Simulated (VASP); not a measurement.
# W (Fmmm) in VASP: single point with PBEsol

Aim: the single point of W with PBEsol.

Program: VASP 6.6.1. These are calculated values, not measurements. Logs are shortened: lines on timing, memory, paths and dates and some standing lists are left out, and cuts for length are marked.

## 1. The cell of the first run

Symmetry: Fmmm, No. 69, orthorhombic system. Conventional cell: a = 3.195 Å, b = 4.518 Å, c = 18.071 Å, α = 90.00°, β = 90.00°, γ = 90.00°. W (site symmetry mm2) has 7 W at 2.26 to 2.77 Å within 3.0 Å. W (site symmetry mm2) has 14 W at 2.77 to 3.19 Å within 3.6 Å.

## 2. Single point, PBEsol (the part above a cut slid along it)

Input file INCAR:

```
SYSTEM = W
PREC = Accurate
ENCUT = 520
EDIFF = 1E-6
ISMEAR = 0
SIGMA = 0.15
LREAL = .False.
LASPH = .True.
NELM = 80
ALGO = Fast
ISIF = 2
LWAVE = .False.
LCHARG = .False.
GGA = PS
ISYM = 0
NBANDS = 36
```

Input file KPOINTS:

```
Automatic mesh
0
Gamma
  18 18 5
  0 0 0
```

Input file POSCAR:

```
W
1.0
   -1.5973000000      1.5973000000     -1.5973000000
   -1.5973000000     -1.5973000000      1.5973000000
    0.0000000000      7.9865000000      4.7919000000
W
4
Direct
   -0.4375000000      0.4375000000      0.8750000000
    0.4375000000      0.5625000000      0.1250000000
   -0.1875000000      0.1875000000      0.3750000000
    0.1875000000      0.8125000000      0.6250000000
```

Potentials or basis: VASP PAW PBE potentials, release 64 (W_sv).

Command:

```sh
cat potpaw_PBE.64/W_sv/POTCAR > POTCAR
mpirun -np 1 vasp_std > vasp.out
```

OUTCAR:

```text
SYSTEM = W
   PREC = Accurate
   ENCUT = 520
   EDIFF = 1E-6
   ISMEAR = 0
   LREAL = .False.
   LASPH = .True.
   NELM = 80
   ISIF = 2
   GGA = PS
   ISYM = 0

 ion  position               nearest neighbor table
   1  0.562  0.438  0.875-   2 2.26   4 2.77   4 2.77   4 3.19   4 3.19
   2  0.438  0.562  0.125-   1 2.26   3 2.77   3 2.77   3 3.19   3 3.19
   3  0.812  0.188  0.375-   2 2.77   4 2.77   2 2.77   4 2.77   4 3.19   2 3.19   4 3.19   2 3.19

   4  0.188  0.812  0.625-   3 2.77   1 2.77   3 2.77   1 2.77   1 3.19   3 3.19   3 3.19   1 3.19

IMPORTANT INFORMATION: All symmetrisations will be switched off!
NOSYMM: (Re-)initialisation of all symmetry stuff for point group C_1.

----------------------------------------------------------------------------------------

                                     Primitive cell

  volume of cell :      65.2048

  direct lattice vectors                    reciprocal lattice vectors
    -1.597300000  1.597300000 -1.597300000    -0.313028235  0.117385588 -0.195642647
    -1.597300000 -1.597300000  1.597300000    -0.313028235 -0.117385588  0.195642647
     0.000000000  7.986500000  4.791900000     0.000000000  0.078257059  0.078257059

  length of vectors
     2.766604755  2.766604755  9.313779462     0.387352679  0.387352679  0.110672194

  position of ions in fractional coordinates (direct lattice)
     0.562500000  0.437500000  0.875000000
     0.437500000  0.562500000  0.125000000
     0.812500000  0.187500000  0.375000000
     0.187500000  0.812500000  0.625000000

  ion indices of the primitive-cell ions
   primitive index   ion index
                 1           1
                 2           2
                 3           3
                 4           4

----------------------------------------------------------------------------------------

 KPOINTS: Automatic mesh

Automatic generation of k-mesh.
 Grid dimensions read from file:
 generate k-points for:   18   18    5

 Generating k-lattice:

  Cartesian coordinates                     Fractional coordinates (reciprocal lattice)
    -0.017390458  0.006521422 -0.010869036     0.055555556  0.000000000  0.000000000
    -0.017390458 -0.006521422  0.010869036     0.000000000  0.055555556  0.000000000
     0.000000000  0.015651412  0.015651412     0.000000000  0.000000000  0.200000000

  Length of vectors
     0.021519593  0.021519593  0.022134439

  Shift w.r.t. Gamma in fractional coordinates (k-lattice)
     0.000000000  0.000000000  0.000000000

 -----------------------------------------------------------------------------
|                                                                             |
|           W    W    AA    RRRRR   N    N  II  N    N   GGGG   !!!           |
|           W    W   A  A   R    R  NN   N  II  NN   N  G    G  !!!           |
|           W    W  A    A  R    R  N N  N  II  N N  N  G       !!!           |
|           W WW W  AAAAAA  RRRRR   N  N N  II  N  N N  G  GGG   !            |
|           WW  WW  A    A  R   R   N   NN  II  N   NN  G    G                |
|           W    W  A    A  R    R  N    N  II  N    N   GGGG   !!!           |
|                                                                             |
|     Your reciprocal lattice and k-lattice belong to different lattice       |
|     classes:                                                                |
|                                                                             |
|        The reciprocal lattice is body-centered orthorhombic,                |
|        whereas your k-lattice is base-centered monoclinic.                  |
|                                                                             |
|     Results are often still useful ...                                      |
|                                                                             |
 -----------------------------------------------------------------------------

 WARNING: IBZKPT: internal override: KBLOWUP is changed to .FALSE.
      ... skipping the blow-up phase ...

 Subroutine IBZKPT returns following result:
 ===========================================

 Found    812 irreducible k-points:

 Following reciprocal coordinates:
            Coordinates               Weight
  0.000000  0.000000  0.000000      1.000000
  0.055556 -0.000000  0.000000      2.000000
  0.111111 -0.000000  0.000000      2.000000
  0.166667  0.000000  0.000000      2.000000
  0.222222  0.000000  0.000000      2.000000
  0.277778  0.000000  0.000000      2.000000
[... 16 lines left out ...]
 -0.333333  0.055556  0.000000      2.000000
 -0.277778  0.055556  0.000000      2.000000
 [... further k-points ...]
   k-points           NKPTS =    812   k-points in BZ     NKDIM =    812   number of bands    NBANDS=     36
   number of dos      NEDOS =    301   number of ions     NIONS =      4
   total plane-waves  NPLWV =  40320
   dimension x,y,z NGX =    24 NGY =   24 NGZ =   70
   dimension x,y,z NGXF=    48 NGYF=   48 NGZF=  140
   ions per type =               4
   NGX,Y,Z   is equivalent  to a cutoff of  14.42, 14.42, 12.49 a.u.
   NGXF,Y,Z  is equivalent  to a cutoff of  28.84, 28.84, 24.99 a.u.
 SYSTEM =  W
   PREC   = accura    normal or accurate (medium, high low for compatibility)
   ISTART =      0    job   : 0-new  1-cont  2-samecut
   ICHARG =      2    charge: 1-file 2-atom 10-const
   ISPIN  =      1    spin polarized calculation?
   LNONCOLLINEAR =      F non collinear calculations
   LSORBIT =      F    spin-orbit coupling
   LASPH  =      T    aspherical Exc in radial PAW
   ENCUT  =  520.0 eV  38.22 Ry    6.18 a.u.   5.14  5.14 17.32*2*pi/ulx,y,z
   NELM   =     80;   NELMIN=  2; NELMDL= -5     # of ELM steps
   EDIFF  = 0.1E-05   stopping-criterion for ELM
   LREAL  =      F    real-space projection
   EDIFFG = 0.1E-04   stopping-criterion for IOM
   NSW    =      0    number of steps for IOM
   IBRION =     -1    ionic relax: 0-MD 1-quasi-New 2-CG
   NFREE  =      0    steps in history (QN), initial steepest desc. (CG)
   ISIF   =      2    stress and relaxation
   ISYM   =      0    0-nonsym 1-usesym 2-fastsym
   POTIM  = 0.5000    time-step for ionic-motion
   TEBEG  =    0.0;   TEEND  =   0.0 temperature during run
   PSTRESS=    0.0 pullay stress
   NELECT =      56.0000    total number of electrons
   NUPDOWN=      -1.0000    fix difference up-down
   EMIN   =  10.00;   EMAX   =-10.00  energy-range for DOS
   EFERMI =   0.00;   METHOD = LEGACY
   ISMEAR =     0;   SIGMA  =   0.15  broadening in eV -4-tet -1-fermi 0-gaus
   EFERMI_NEDOS =   21; number of points for ismear=-14 and -15
   IALGO  =     68    algorithm
   IMIX   =      4    mixing-type and parameters
     AMIX     =   0.40;   BMIX     =  1.00
     AMIX_MAG =   1.60;   BMIX_MAG =  1.00
  volume/ion in A,a.u.               =      16.30       110.01
  Fermi-wavevector in a.u.,A,eV,Ry     =   1.556125  2.940649 32.946829  2.421524
  Thomas-Fermi vector in A             =   2.659966
   LORBIT       =      0    0 simple, 1 ext, 2 COOP (PROOUT), +10 PAW based schemes
   GGA     = PS    functional components
   LHFCALC =     F    Hartree Fock is set to
   AEXX    =    0.0000 exact exchange contribution
   IVDW    =     0    specifies the selected vdW correction
   LEPSILON=     F    determine dielectric tensor
   LRPA    =     F    only Hartree local field effects (RPA)
 non-spin polarized calculation
 RMM-DIIS sequential band-by-band and
 Gauss-broadening in eV      SIGMA  =   0.15
  energy-cutoff  :      520.00
  volume of cell :       65.20
 maximum number of plane-waves:      1784
 NGX is ok and might be reduce to    24

 number of electron      55.9999994 magnetization

 Free energy of the ion-electron system (eV)
  ---------------------------------------------------
  ext. energy  EPLUGINS =         0.00000000
  ---------------------------------------------------
  free energy    TOTEN  =       -52.88205018 eV

  energy without entropy =      -52.85257818  energy(sigma->0) =      -52.86731418

 E-fermi :  10.7908     XC(G=0): -13.5562

 val. band max:       10.7901442883   @ k =  -0.2778   0.3889   0.0000
 cond. band min:      10.7913841264   @ k =  -0.3889   0.2778   0.2000
 fundamental gap:      0.0012398380
 Fermi energy:        10.7908010410

 k-point     1 :       0.0000    0.0000    0.0000
  band No.  band energies     occupation
      1     -63.3537      2.00000
      2     -63.2926      2.00000
      3     -63.1347      2.00000
      4     -62.8653      2.00000
      5     -28.6115      2.00000
      6     -27.7758      2.00000
[... 28 lines left out ...]
     35      13.0930      0.00000
     36      13.3002      0.00000

 k-point     2 :       0.0556   -0.0000    0.0000
  band No.  band energies     occupation
      1     -63.3514      2.00000
      2     -63.2912      2.00000
      3     -63.1330      2.00000
      4     -62.8636      2.00000
      5     -28.6049      2.00000
      6     -27.7787      2.00000
[... 28 lines left out ...]
     35      13.0101      0.00000
     36      13.3040      0.00000

 k-point     3 :       0.1111   -0.0000    0.0000
  band No.  band energies     occupation
      1     -63.3446      2.00000
      2     -63.2872      2.00000
      3     -63.1279      2.00000
      4     -62.8587      2.00000
      5     -28.5860      2.00000
      6     -27.7876      2.00000
[... 28 lines left out ...]
     35      12.8986      0.00000
     36      13.3388      0.00000
[... 742 lines left out ...]
 k-point    23 :      -0.3333    0.0556    0.0000
  band No.  band energies     occupation
      1     -63.2945      2.00000
      2     -63.2583      2.00000
      3     -63.0906      2.00000
      4     -62.8221      2.00000
      5     -28.4749      2.00000
      6     -27.8951      2.00000
[... 28 lines left out ...]
     35      13.6728      0.00000
     36      13.9366      0.00000

 k-point    24 :      -0.2778    0.0556    0.0000
  band No.  band energies     occupation
      1     -63.3087      2.00000
      2     -63.2648      2.00000
      3     -63.1001      2.00000
      4     -62.8315      2.00000
      5     -28.5003      2.00000
      6     -27.8438      2.00000
[... 28 lines left out ...]
     35      13.2599      0.00000
     36      13.4143      0.00000

 [... further k-points ...]
[... 5 lines left out ...]
  --------------------------------------------------------------------------------------
  -------------------------------------------------------------------------------------
  Total       -4.0903570      2.4312186      2.4063228     -0.0000136      5.1071457      0.0000180
  in kB     -100.5060811     59.7386122     59.1268860     -0.0003346    125.4900743      0.0004412
  external PRESSURE =       6.1198057 kB  Pullay stress =       0.0000000 kB

 VOLUME and BASIS-vectors are now :
 -----------------------------------------------------------------------------
  energy-cutoff  :      520.00
  volume of cell :       65.20
      direct lattice vectors                 reciprocal lattice vectors
    -1.597300000  1.597300000 -1.597300000    -0.313028235  0.117385588 -0.195642647
    -1.597300000 -1.597300000  1.597300000    -0.313028235 -0.117385588  0.195642647
     0.000000000  7.986500000  4.791900000     0.000000000  0.078257059  0.078257059

 POSITION                                       TOTAL-FORCE (eV/Angst)
 -----------------------------------------------------------------------------------
     -1.59730      7.18785      3.99325         0.000002     -3.796337     -3.797236
     -1.59730      0.79865      0.79865        -0.000002      3.796438      3.797337
     -1.59730      3.99325      0.79865         0.000000      0.178193      0.178688
     -1.59730      3.99325      3.99325        -0.000000     -0.178294     -0.178789
 -----------------------------------------------------------------------------------
    total drift:                                0.000001     -0.000011     -0.000006

  FREE ENERGIE OF THE ION-ELECTRON SYSTEM (eV)
  ---------------------------------------------------
  free  energy   TOTEN  =       -52.8820501838 eV

  energy  without entropy=      -52.8525781756  energy(sigma->0) =      -52.86731418
```

Run time: 63 min. Hardware: 1 thread of Oxide Virtual Turin-like, shared host; peak memory 1.2 GiB.

What came out:

| Quantity | Value |
| --- | --- |
| Free energy | -52.8821 eV |
| Pressure | 0.6 GPa |
| Largest force | 5.370 eV/Å |
| Band gap on the k mesh | zero (bands 28 and 29 overlap by 2.10 eV) |

Forces in eV/Å, atoms in the order of the input:
```
W    0.000 -3.796 -3.797
W    0.000  3.796  3.797
W    0.000  0.178  0.179
W    0.000 -0.178 -0.179
```

Stress tensor (GPa, compression positive):
```
-10.05   0.00   0.00
  0.00   5.97  12.55
  0.00  12.55   5.91
```

Caveat: the cell differs from its parent crystal (the part above a cut slid along it); the stress differs along the axes, from -10 to 6 GPa; the PAW data sets were made with another functional, which shifts forces and pressure a little; spin-orbit coupling is left out, which moves the levels of the heavy elements.
